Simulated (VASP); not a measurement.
Set up this calculation in VASP 6.6.1, as the native input.

```
Task                   : single point
Functional             : PBE
Potentials or basis    : VASP PAW PBE potentials, release 64 (Al, N)
Cutoff                 : 520 eV
k mesh                 : 6 × 6 × 1
Occupations            : gaussian, width 0.1 eV
Spin                   : no spin polarisation
Dipole correction      : yes
Further INCAR settings : ALGO = Normal; EDIFF = 1e-06; NBANDS = 22; NELMDL = -8
```

The structure of Al4N3 lies in POSCAR:

```
Al4N3
1.0
    2.4578275870     -2.4578275870      0.0000000000
    2.4578275870      2.4578275870      0.0000000000
    0.0000000000      0.0000000000     33.5833751200
Al N
4 3
Direct
    0.7500000000      0.2500000000      0.2596709279
    0.2500000000      0.7500000000      0.2078830062
    0.2500000000      0.2500000000      0.3177073918
    0.7500000000      0.7500000000      0.3177073918
    0.7500000000      0.2500000000      0.2051342795
    0.2500000000      0.2500000000      0.3724362134
    0.7500000000      0.7500000000      0.3724362134
```

One way to write it, as run:

INCAR

```
  ALGO = Normal
  DIPOL = 0.5 0.5 0.293
  EDIFF = 1E-6
  ENCUT = 520
  GGA = PE
  GGA_COMPAT = F
  IDIPOL = 3
  ISIF = 2
  ISMEAR = 0
  LASPH = T
  LCHARG = F
  LDIPOL = T
  LREAL = F
  LWAVE = F
  NBANDS = 22
  NELM = 120
  NELMDL = -8
  PREC = Accurate
  SIGMA = 0.1
```

KPOINTS

```
k-points
0
Gamma
  6 6 1
```

Potentials or basis: VASP PAW PBE potentials, release 64 (Al, N).

Run with:

```bash
$ cat potpaw_PBE.64/Al/POTCAR potpaw_PBE.64/N/POTCAR > POTCAR
$ mpirun -np 1 vasp_std > vasp.out
```

Results of the run:

```yaml
Largest_force: 0.241 eV/Å
```

It took 3.5 min on 1 thread of Intel(R) Xeon(R) 6975P-C (Granite Rapids), on a shared host, peak memory 0.47 GiB.
